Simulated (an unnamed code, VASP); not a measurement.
Two plane-wave programs on Mg3BiSb

The input INCAR:

```
SYSTEM = Mg3BiSb
  PREC = Accurate
  ENCUT = 520
  EDIFF = 1E-6
  ISMEAR = -1
  SIGMA = 0.02
  LREAL = .False.
  LASPH = .True.
  NELM = 80
  ALGO = Normal
  ISIF = 2
  LWAVE = .False.
  LCHARG = .False.
  GGA = PE
  NBANDS = 21
```

File KPOINTS:

```
Automatic mesh
0
Gamma
  6 6 4
  0 0 0
```

File POSCAR:

```
Mg3BiSb
1.0
    4.6161112659      0.0000000000      0.0000000000
   -2.3080556330      3.9976696229      0.0000000000
    0.0000000000      0.0000000000      7.3220464697
Mg Sb Bi
3 1 1
Direct
    0.0000000000      0.0000000000      0.0049908370
    0.3333333333      0.6666666667      0.3643664175
    0.6666666667      0.3333333333      0.6270938858
    0.6666666667      0.3333333333      0.2280596406
    0.3333333333      0.6666666667      0.7754892191
```

Input for the unnamed code:

```yaml
crystal:
  lattice:
    - [4.6161112659, 0.0, 0.0]
    - [-2.308055633, 3.9976696229, 0.0]
    - [0.0, 0.0, 7.3220464697]
  atoms:
    - { symbol: Mg, position: [0.0, 0.0, 0.004990837] }
    - { symbol: Mg, position: [0.3333333333, 0.6666666667, 0.3643664175] }
    - { symbol: Mg, position: [0.6666666667, 0.3333333333, 0.6270938858] }
    - { symbol: Sb, position: [0.6666666667, 0.3333333333, 0.2280596406] }
    - { symbol: Bi, position: [0.3333333333, 0.6666666667, 0.7754892191] }
kpoints:
  mp_grid: { grid: [6, 6, 4] }
  band_path:
    path:
      - [0.0, 0.0, 0.0]
      - [0.5, 0.0, 0.0]
      - [0.3333333333, 0.3333333333, 0.0]
      - [0.0, 0.0, 0.5]
      - [0.5, 0.0, 0.5]
      - [0.3333333333, 0.3333333333, 0.5]
      - [-0.03125, 0.010417, 0.0]
      - [0.0, 0.416667, -0.341146]
    npoints: 1
hamiltonian:
  xc: pbe
scf:
  occupations: { method: fermi_dirac, width: 0.02 }
  n_extra_bands: 5
output:
  forces: true
  stress: true
  eigenvalues: true
```

Alike in both runs: task single point; functional PBE; k mesh 6 × 6 × 4; occupations fermi-dirac, width 0.02 eV; no spin polarisation.

```csv
,VASP,unnamed code
version,VASP 6.6.1,unnamed code
potentials or method,"VASP PAW PBE potentials, release 64 (Mg, Sb, Bi_d)","plane waves, PAW"
plane-wave cutoff (eV),520,420
valence electrons in the cell,26,60
```

```tsv
	VASP	unnamed code	unnamed code less VASP
pressure (GPa)	0.9	1.0	+0.06
traceless stress, the component that is largest in VASP (GPa)	-0.15	-0.16	-0.007
rms of the force components (eV/Å)	0.065	0.063	-0.0018
```

Atom by atom the forces differ by 0.006 eV/Å (rms over components). VASP's potentials hold 26 valence electrons a cell and the unnamed code's 60, so a difference there can come from the potentials and not from the codes.

Neither program's run includes spin-orbit coupling.

Time and hardware:

- unnamed code: 7.5 s of wall time on 2 threads of an Arm Neoverse V1, started by `dft run input.yaml --threads 2 --pin off --max-ram 3686MiB --backend cpu --events-out ev --progress --plain --runs-dir out`.

Each time is that of a single run on a host shared with other jobs, which can slow it. A time includes anything else that the run computed. The unnamed code was a development build.
